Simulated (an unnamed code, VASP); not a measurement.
Ti3Al: VASP beside the unnamed code

```
CELL_PARAMETERS angstrom
2.86094 0.00000 0.00000
-1.43047 2.47765 0.00000
0.00000 0.00000 9.05134
ATOMIC_POSITIONS crystal
Ti 0.52111 0.22678 0.00000
Ti 0.38376 0.70358 0.75152
Ti 0.38376 0.70358 0.24848
Al 0.74597 0.39139 0.50000
```

Change from the starting cell: mode 4 frozen in at -0.264 Å and mode 5 at -0.264 Å (largest displacements).

Alike in both runs: task single point; functional LDA; k mesh 15 × 15 × 6; occupations gaussian, width 0.15 eV; no spin polarisation.

```csv
,VASP,unnamed code
version,VASP 6.6.1,unnamed code
potentials or method,"VASP PAW LDA potentials, release 64 (Ti_sv, Al)","scalar-relativistic, plane waves, PAW"
plane-wave cutoff (eV),520,520
valence electrons in the cell,39,39
```

|  | VASP | unnamed code | unnamed code less VASP |
| --- | --- | --- | --- |
| gap on the k mesh at the Fermi level (eV) | none | none | - |
| pressure (GPa) | -0.8 | -0.8 | +0.04 |
| traceless stress, the component that is largest in VASP (GPa) | -1.45 | -1.44 | +0.013 |
| rms of the force components (eV/Å) | 0.129 | 0.130 | +0.0011 |

The unnamed code warns that its potentials were made for another functional, while VASP's fit it. LDA's correlation is that of Perdew and Zunger in VASP and of Perdew and Wang (1992) in the unnamed code. Atom by atom the forces differ by 0.003 eV/Å (rms over components). A gap of «none» marks a metal or a gap that the smearing closes.

Cost of the runs:

- unnamed code: 107 s of wall time on 2 threads of an Arm Neoverse N1, started by `dft run input.yaml --threads 2 --pin off --max-ram 4096MiB --backend cpu --events-out ev --progress --plain --runs-dir out`.

Each time is that of a single run on a host shared with other jobs, which can slow it. A run may also have computed things that aren't shown. The unnamed code was a development build. These times show the scale of the cost.
